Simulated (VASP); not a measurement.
# FeO (rocksalt type) (Fm-3m) in VASP: further runs

The runs below take FeO (rocksalt type) through single point, with PBE.

All numbers are computed with VASP 6.6.1; they aren't measurements. Logs are shortened: lines on timing, memory, paths and dates and some standing lists are left out, and cuts for length are marked.

## (1) The cell of the first run

It takes space group Fm-3m (No. 225, cubic). The conventional cell has a = 4.223 Å, b = 4.223 Å, c = 4.223 Å, α = 90.00°, β = 90.00°, γ = 90.00°. Fe (site symmetry m-3m) has 6 O at 2.11 Å within 2.8 Å. O (site symmetry m-3m) has 6 Fe at 2.11 Å within 2.8 Å.

## (2) Single point, PBE, collinear spin, ferromagnetic start (9.41 Å³/atom)

Contents of INCAR:

```
SYSTEM = FeO
ALGO = Normal
EDIFF = 1E-7
ENCUT = 520
GGA = PE
ISIF = 2
ISMEAR = -1
ISPIN = 2
LASPH = .TRUE.
LCHARG = .TRUE.
LELF = .TRUE.
LMAXMIX = 4
LORBIT = 11
LREAL = .FALSE.
LVHAR = .TRUE.
LWAVE = .FALSE.
MAGMOM = 3 0
NBANDS = 18
NELM = 150
PREC = Accurate
SIGMA = 0.08
```

Contents of KPOINTS:

```
k-points
0
G
  16 16 16
  0 0 0
```

Contents of POSCAR:

```
FeO
1.0
    0.0000000000      2.1113397685      2.1113397685
    2.1113397685      0.0000000000      2.1113397685
    2.1113397685      2.1113397685      0.0000000000
Fe O
1 1
Direct
    0.0000000000      0.0000000000      0.0000000000
    0.5000000000      0.5000000000      0.5000000000
```

Potentials or basis: VASP PAW PBE potentials, release 64 (Fe, O).

Launch:

```bash
cat potpaw_PBE.64/Fe/POTCAR potpaw_PBE.64/O/POTCAR > POTCAR
mpirun -np 1 vasp_std > vasp.out
```

OUTCAR:

```text
SYSTEM = FeO
   EDIFF = 1E-7
   ENCUT = 520
   GGA = PE
   ISIF = 2
   ISMEAR = -1
   ISPIN = 2
   LASPH = .TRUE.
   LORBIT = 11
   LREAL = .FALSE.
   NELM = 150
   PREC = Accurate

 ion  position               nearest neighbor table
   1  0.000  0.000  0.000-   2 2.11   2 2.11   2 2.11   2 2.11   2 2.11   2 2.11
   2  0.500  0.500  0.500-   1 2.11   1 2.11   1 2.11   1 2.11   1 2.11   1 2.11

  LATTYP: Found a face centered cubic cell.
 ALAT       =     4.2226795370

  Lattice vectors:

 A1 = (   0.0000000000,   2.1113397685,   2.1113397685)
 A2 = (   2.1113397685,   0.0000000000,   2.1113397685)
 A3 = (   2.1113397685,   2.1113397685,   0.0000000000)

Analysis of symmetry for initial positions (statically):
=====================================================================
 Subroutine PRICEL returns:
 Original cell was already a primitive cell.

 Routine SETGRP: Setting up the symmetry group for a
 face centered cubic supercell.

 Subroutine GETGRP returns: Found 48 space group operations
 (whereof 48 operations were pure point group operations)
 out of a pool of 48 trial point group operations.

The static configuration has the point symmetry O_h .

Analysis of symmetry for dynamics (positions and initial velocities):
=====================================================================
 Subroutine PRICEL returns:
 Original cell was already a primitive cell.

 Routine SETGRP: Setting up the symmetry group for a
 face centered cubic supercell.

 Subroutine GETGRP returns: Found 48 space group operations
 (whereof 48 operations were pure point group operations)
 out of a pool of 48 trial point group operations.

The dynamic configuration has the point symmetry O_h .

Analysis of structural, dynamic, and magnetic symmetry:
=====================================================================
 Subroutine PRICEL returns:
 Original cell was already a primitive cell.

 Routine SETGRP: Setting up the symmetry group for a
 face centered cubic supercell.

 Subroutine GETGRP returns: Found 48 space group operations
 (whereof 48 operations were pure point group operations)
 out of a pool of 48 trial point group operations.

The overall configuration has the point symmetry O_h .

 Subroutine INISYM returns: Found 48 space group operations
 (whereof 48 operations are pure point group operations),
 and found     1 'primitive' translations

----------------------------------------------------------------------------------------

                                     Primitive cell

  volume of cell :      18.8237

  direct lattice vectors                    reciprocal lattice vectors
     0.000000000  2.111339769  2.111339769    -0.236816455  0.236816455  0.236816455
     2.111339769  0.000000000  2.111339769     0.236816455 -0.236816455  0.236816455
     2.111339769  2.111339769  0.000000000     0.236816455  0.236816455 -0.236816455

  length of vectors
     2.985885335  2.985885335  2.985885335     0.410178133  0.410178133  0.410178133

  position of ions in fractional coordinates (direct lattice)
     0.000000000  0.000000000  0.000000000
     0.500000000  0.500000000  0.500000000

  ion indices of the primitive-cell ions
   primitive index   ion index
                 1           1
                 2           2

----------------------------------------------------------------------------------------

 KPOINTS: k-points

Automatic generation of k-mesh.
 Grid dimensions read from file:
 generate k-points for:   16   16   16

 Generating k-lattice:

  Cartesian coordinates                     Fractional coordinates (reciprocal lattice)
    -0.014801028  0.014801028  0.014801028     0.062500000  0.000000000  0.000000000
     0.014801028 -0.014801028  0.014801028     0.000000000  0.062500000  0.000000000
     0.014801028  0.014801028 -0.014801028     0.000000000  0.000000000  0.062500000

  Length of vectors
     0.025636133  0.025636133  0.025636133

  Shift w.r.t. Gamma in fractional coordinates (k-lattice)
     0.000000000  0.000000000  0.000000000

 Subroutine IBZKPT returns following result:
 ===========================================

 Found    145 irreducible k-points:

 Following reciprocal coordinates:
            Coordinates               Weight
  0.000000  0.000000  0.000000      1.000000
  0.062500  0.000000  0.000000      8.000000
  0.125000  0.000000  0.000000      8.000000
  0.187500  0.000000  0.000000      8.000000
  0.250000  0.000000  0.000000      8.000000
  0.312500  0.000000  0.000000      8.000000
[... 16 lines left out ...]
 -0.125000  0.062500  0.000000     24.000000
 -0.062500  0.062500  0.000000     12.000000
 [... further k-points ...]
   k-points           NKPTS =    145   k-points in BZ     NKDIM =    145   number of bands    NBANDS=     18
   number of dos      NEDOS =    301   number of ions     NIONS =      2
   total plane-waves  NPLWV =  13824
   dimension x,y,z NGX =    24 NGY =   24 NGZ =   24
   dimension x,y,z NGXF=    48 NGYF=   48 NGZF=   48
   ions per type =               1   1
   NGX,Y,Z   is equivalent  to a cutoff of  13.36, 13.36, 13.36 a.u.
   NGXF,Y,Z  is equivalent  to a cutoff of  26.73, 26.73, 26.73 a.u.
 SYSTEM =  FeO
   PREC   = accura    normal or accurate (medium, high low for compatibility)
   ISTART =      0    job   : 0-new  1-cont  2-samecut
   ICHARG =      2    charge: 1-file 2-atom 10-const
   ISPIN  =      2    spin polarized calculation?
   LNONCOLLINEAR =      F non collinear calculations
   LSORBIT =      F    spin-orbit coupling
   LASPH  =      T    aspherical Exc in radial PAW
   ENCUT  =  520.0 eV  38.22 Ry    6.18 a.u.   5.55  5.55  5.55*2*pi/ulx,y,z
   NELM   =    150;   NELMIN=  2; NELMDL= -5     # of ELM steps
   EDIFF  = 0.1E-06   stopping-criterion for ELM
   LREAL  =      F    real-space projection
   EDIFFG = 0.1E-05   stopping-criterion for IOM
   NSW    =      0    number of steps for IOM
   IBRION =     -1    ionic relax: 0-MD 1-quasi-New 2-CG
   NFREE  =      0    steps in history (QN), initial steepest desc. (CG)
   ISIF   =      2    stress and relaxation
   ISYM   =      2    0-nonsym 1-usesym 2-fastsym
   POTIM  = 0.5000    time-step for ionic-motion
   TEBEG  =    0.0;   TEEND  =   0.0 temperature during run
   PSTRESS=    0.0 pullay stress
   NELECT =      14.0000    total number of electrons
   NUPDOWN=      -1.0000    fix difference up-down
   EMIN   =  10.00;   EMAX   =-10.00  energy-range for DOS
   EFERMI =   0.00;   METHOD = LEGACY
   ISMEAR =    -1;   SIGMA  =   0.08  broadening in eV -4-tet -1-fermi 0-gaus
   EFERMI_NEDOS =   21; number of points for ismear=-14 and -15
   IALGO  =     38    algorithm
   IMIX   =      4    mixing-type and parameters
     AMIX     =   0.40;   BMIX     =  1.00
     AMIX_MAG =   1.60;   BMIX_MAG =  1.00
  volume/ion in A,a.u.               =       9.41        63.51
  Fermi-wavevector in a.u.,A,eV,Ry     =   1.483256  2.802947 29.933466  2.200048
  Thomas-Fermi vector in A             =   2.596940
   LORBIT       =     11    0 simple, 1 ext, 2 COOP (PROOUT), +10 PAW based schemes
   GGA     = PE    functional components
   LHFCALC =     F    Hartree Fock is set to
   AEXX    =    0.0000 exact exchange contribution
   IVDW    =     0    specifies the selected vdW correction
   LEPSILON=     F    determine dielectric tensor
   LRPA    =     F    only Hartree local field effects (RPA)
 spin polarized calculation
  energy-cutoff  :      520.00
  volume of cell :       18.82
 maximum number of plane-waves:       531
 NGX is ok and might be reduce to    24
   NGX = 11   NGY = 11   NGZ = 11

 number of electron      14.0000002 magnetization       3.9871625

 Free energy of the ion-electron system (eV)
  ---------------------------------------------------
  ext. energy  EPLUGINS =         0.00000000
  ---------------------------------------------------
  free energy    TOTEN  =       -14.89711528 eV

  energy without entropy =      -14.86882666  energy(sigma->0) =      -14.88297097

 E-fermi :   6.8821     XC(G=0): -12.5103

 val. band max:        6.8758505999   @ k =  -0.3750   0.2500   0.0000
 cond. band min:       6.8828119264   @ k =   0.3125   0.1250   0.0625
 fundamental gap:      0.0069613265
 Fermi energy:         6.8821466892

 spin component 1

 k-point     1 :       0.0000    0.0000    0.0000
  band No.  band energies     occupation
      1     -14.3551      1.00000
      2       2.8698      1.00000
      3       2.8698      1.00000
      4       2.8698      1.00000
      5       2.9583      1.00000
      6       2.9583      1.00000
[... 10 lines left out ...]
     17      28.7044      0.00000
     18      31.4826      0.00000
[... 463 lines left out ...]
 k-point    24 :      -0.0625    0.0625    0.0000
  band No.  band energies     occupation
      1     -14.2409      1.00000
      2       1.7117      1.00000
      3       1.8742      1.00000
      4       2.2408      1.00000
      5       3.0115      1.00000
      6       3.1659      1.00000
[... 10 lines left out ...]
     17      30.0841      0.00000
     18      32.5054      0.00000

 [... further k-points ...]

 spin component 2

 k-point     1 :       0.0000    0.0000    0.0000
  band No.  band energies     occupation
      1     -13.8036      1.00000
      2       3.4527      1.00000
      3       3.4527      1.00000
      4       3.4527      1.00000
      5       6.0685      0.99996
      6       6.0687      0.99996
[... 10 lines left out ...]
     17      30.3216      0.00000
     18      32.6021      0.00000
[... 463 lines left out ...]
 k-point    24 :      -0.0625    0.0625    0.0000
  band No.  band energies     occupation
      1     -13.6878      1.00000
      2       2.6258      1.00000
      3       3.0807      1.00000
      4       3.2082      1.00000
      5       6.1397      0.99991
      6       6.1976      0.99981
[... 10 lines left out ...]
     17      31.5716      0.00000
     18      33.7262      0.00000

 [... further k-points ...]

------------------------ aborting loop because EDIFF is reached ----------------------------------------

  FORCE on cell =-STRESS in cart. coord.  units (eV):
  Direction    XX          YY          ZZ          XY          YZ          ZX
  --------------------------------------------------------------------------------------
  -------------------------------------------------------------------------------------
  Total        1.5460283      1.5460283      1.5460283     -0.0000000      0.0000000     -0.0000000
  in kB      131.5902301    131.5902301    131.5902301     -0.0000000      0.0000000     -0.0000000
  external PRESSURE =     131.5902301 kB  Pullay stress =       0.0000000 kB

 VOLUME and BASIS-vectors are now :
 -----------------------------------------------------------------------------
  energy-cutoff  :      520.00
  volume of cell :       18.82
      direct lattice vectors                 reciprocal lattice vectors
     0.000000000  2.111339769  2.111339769    -0.236816455  0.236816455  0.236816455
     2.111339769  0.000000000  2.111339769     0.236816455 -0.236816455  0.236816455
     2.111339769  2.111339769  0.000000000     0.236816455  0.236816455 -0.236816455

 POSITION                                       TOTAL-FORCE (eV/Angst)
 -----------------------------------------------------------------------------------
      0.00000      0.00000      0.00000         0.000000      0.000000      0.000000
      2.11134      2.11134      2.11134         0.000000     -0.000000      0.000000
 -----------------------------------------------------------------------------------
    total drift:                                0.000000     -0.000000     -0.000000

  FREE ENERGIE OF THE ION-ELECTRON SYSTEM (eV)
  ---------------------------------------------------
  free  energy   TOTEN  =       -14.8971152800 eV

  energy  without entropy=      -14.8688266580  energy(sigma->0) =      -14.88297097

 total charge

# of ion       s       p       d       tot
------------------------------------------
    1        0.306   0.403   6.134   6.842
    2        1.557   3.471   0.000   5.028
--------------------------------------------------
tot          1.863   3.874   6.134  11.871

 magnetization (x)

# of ion       s       p       d       tot
------------------------------------------
    1        0.027   0.023   3.550   3.599
    2        0.032   0.279   0.000   0.311
--------------------------------------------------
tot          0.060   0.301   3.550   3.911
```

It took 99 s on 1 thread of Intel Xeon Platinum 8375C at 2.90GHz (Ice Lake), shared host; peak memory 0.2 GiB.

What came out:

```
Free energy                                           : -14.8971 eV
Pressure                                              : 13.2 GPa
Band gap on the k mesh                                : zero (filled and empty bands overlap)
Net moment                                            : 3.99 μB per cell
Site moments                                          : Fe +3.60; O +0.31 μB
Valence electrons inside the program's atomic spheres : Fe 6.84; O 5.03
```

Caveat: the cell stands under pressure; a cell with one magnetic atom can't hold antiferromagnetic order, which such compounds often take; semilocal functionals often make such compounds metallic where correlation or magnetic order opens a gap, which also shifts bond lengths.

## (3) Single point, PBE, collinear spin, ferromagnetic start (9.71 Å³/atom)

This run uses another cell than the first one, of 9.71 Å³/atom.

Contents of INCAR:

```
PREC     = Accurate       # precision mode
ENCUT    = 520            # plane-wave cutoff, eV
EDIFF    = 1E-6           # SCF threshold, eV
ISMEAR   = -1             # smearing method
SIGMA    = 0.08           # smearing width, eV
LREAL    = False          # projectors in reciprocal space
LASPH    = True           # aspherical terms in the spheres
NELM     = 150            # most SCF steps
ALGO     = Normal         # electronic algorithm
ISIF     = 2              # what is computed and relaxed
LWAVE    = False          # write WAVECAR
LCHARG   = True           # write CHGCAR
ISPIN    = 2              # spin polarisation
MAGMOM   = 3 0            # initial moments
LORBIT   = 11             # projections on sites
LMAXMIX  = 4              # l up to which the mixer works
GGA      = PE             # functional
LELF     = True           # ELF
LVHAR    = True         
NBANDS   = 18             # bands
```

Contents of KPOINTS:

```
regular mesh
0
Gamma
  16 16 16
```

Contents of POSCAR:

```
FeO
1.0
    0.0000000000      2.1331878732      2.1331878732
    2.1331878732      0.0000000000      2.1331878732
    2.1331878732      2.1331878732      0.0000000000
Fe O
1 1
Direct
    0.0000000000      0.0000000000      0.0000000000
    0.5000000000      0.5000000000      0.5000000000
```

Potentials or basis: VASP PAW PBE potentials, release 64 (Fe, O).

Launch:

```bash
cat potpaw_PBE.64/Fe/POTCAR potpaw_PBE.64/O/POTCAR > POTCAR
mpirun -np 1 vasp_std > vasp.out
```

OUTCAR:

```text
PREC = Accurate
   ENCUT = 520
   EDIFF = 1E-6
   ISMEAR = -1
   LREAL = False
   LASPH = True
   NELM = 150
   ISIF = 2
   ISPIN = 2
   LORBIT = 11
   GGA = PE

 ion  position               nearest neighbor table
   1  0.000  0.000  0.000-   2 2.13   2 2.13   2 2.13   2 2.13   2 2.13   2 2.13
   2  0.500  0.500  0.500-   1 2.13   1 2.13   1 2.13   1 2.13   1 2.13   1 2.13

  LATTYP: Found a face centered cubic cell.
 ALAT       =     4.2663757464

  Lattice vectors:

 A1 = (   0.0000000000,   2.1331878732,   2.1331878732)
 A2 = (   2.1331878732,   0.0000000000,   2.1331878732)
 A3 = (   2.1331878732,   2.1331878732,   0.0000000000)

Analysis of symmetry for initial positions (statically):
=====================================================================
 Subroutine PRICEL returns:
 Original cell was already a primitive cell.

 Routine SETGRP: Setting up the symmetry group for a
 face centered cubic supercell.

 Subroutine GETGRP returns: Found 48 space group operations
[... 700 lines left out ...]
      4       3.2063      1.00000
      5       5.7690      0.99993
      6       5.7693      0.99993
[... 493 lines left out ...]
     17      30.6328      0.00000
     18      32.8619      0.00000

 [... further k-points ...]

------------------------ aborting loop because EDIFF is reached ----------------------------------------

  FORCE on cell =-STRESS in cart. coord.  units (eV):
  Direction    XX          YY          ZZ          XY          YZ          ZX
  --------------------------------------------------------------------------------------
  -------------------------------------------------------------------------------------
  Total        0.7446180      0.7446180      0.7446180      0.0000000      0.0000000      0.0000000
  in kB       61.4506927     61.4506927     61.4506927      0.0000000      0.0000000      0.0000000
  external PRESSURE =      61.4506927 kB  Pullay stress =       0.0000000 kB

 VOLUME and BASIS-vectors are now :
 -----------------------------------------------------------------------------
  energy-cutoff  :      520.00
  volume of cell :       19.41
      direct lattice vectors                 reciprocal lattice vectors
     0.000000000  2.133187873  2.133187873    -0.234390982  0.234390982  0.234390982
     2.133187873  0.000000000  2.133187873     0.234390982 -0.234390982  0.234390982
     2.133187873  2.133187873  0.000000000     0.234390982  0.234390982 -0.234390982

 POSITION                                       TOTAL-FORCE (eV/Angst)
 -----------------------------------------------------------------------------------
      0.00000      0.00000      0.00000        -0.000000     -0.000000      0.000000
      2.13319      2.13319      2.13319         0.000000      0.000000      0.000000
 -----------------------------------------------------------------------------------
    total drift:                                0.000000     -0.000000      0.000000

  FREE ENERGIE OF THE ION-ELECTRON SYSTEM (eV)
  ---------------------------------------------------
  free  energy   TOTEN  =       -14.9331607710 eV

  energy  without entropy=      -14.9047518786  energy(sigma->0) =      -14.91895632

 total charge

# of ion       s       p       d       tot
------------------------------------------
    1        0.296   0.380   6.109   6.785
    2        1.557   3.454   0.000   5.011
--------------------------------------------------
tot          1.853   3.834   6.109  11.796

 magnetization (x)

# of ion       s       p       d       tot
------------------------------------------
    1        0.027   0.022   3.562   3.611
    2        0.031   0.276   0.000   0.307
--------------------------------------------------
tot          0.058   0.298   3.562   3.918
```

Run time: 87 s. Hardware: 1 thread of Intel Xeon Platinum 8375C at 2.90GHz (Ice Lake), shared host; peak memory 0.21 GiB.

What came out:

* Free energy: -14.9332 eV
* Pressure: 6.1 GPa
* Band gap on the k mesh: zero (filled and empty bands overlap)
* Net moment: 4.00 μB per cell
* Site moments: Fe +3.61; O +0.31 μB
* Valence electrons inside the program's atomic spheres: Fe 6.79; O 5.01

Caveat: the cell stands under pressure; a cell with one magnetic atom can't hold antiferromagnetic order, which such compounds often take; semilocal functionals often make such compounds metallic where correlation or magnetic order opens a gap, which also shifts bond lengths. With open d or f shells a metallic result of PBE can be an artefact of self-interaction; +U or a hybrid may open a gap.
